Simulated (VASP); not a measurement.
Runs of VASP 6.6.1 on SiC. The cell holds a slab with vacuum, 2 atoms: a = 3.147 Å, b = 3.147 Å, c = 15.000 Å, α = 90.00°, β = 90.00°, γ = 120.00°. 

```csv
task,level,cell,k mesh,cutoff (eV),grid for exact exchange (PRECFOCK),screening parameter,gap on the mesh (eV)
single point,r2SCAN,as given,6 × 6 × 1,580,-,-,2.67
relaxation of the atoms,PBEsol,atoms relaxed,9 × 9 × 1,520,-,-,2.38
single point,PBEsol,as given,9 × 9 × 1,520,-,-,2.38
single point,HSE06,as given,6 × 6 × 1,520,Normal,0.2079 1/Å,(a)
```

Alike in all rows: potentials or basis VASP PAW PBE potentials, release 64 (Si, C); no spin polarisation; smearing fermi-dirac 0.05 eV.

Question: Fill in the values left out.

Answer: (a) 3.21.

Caveats: the relaxation stopped at its first step, so nothing moved (some runs).

A k mesh can miss the band edges.

Time and hardware: 4 timed runs behind this (inputs of 2 atoms) took 14 to 92 s of wall time each, on one MPI rank of Intel Xeon Platinum 8488C (Sapphire Rapids). The hosts were shared with other jobs, which can slow a run.
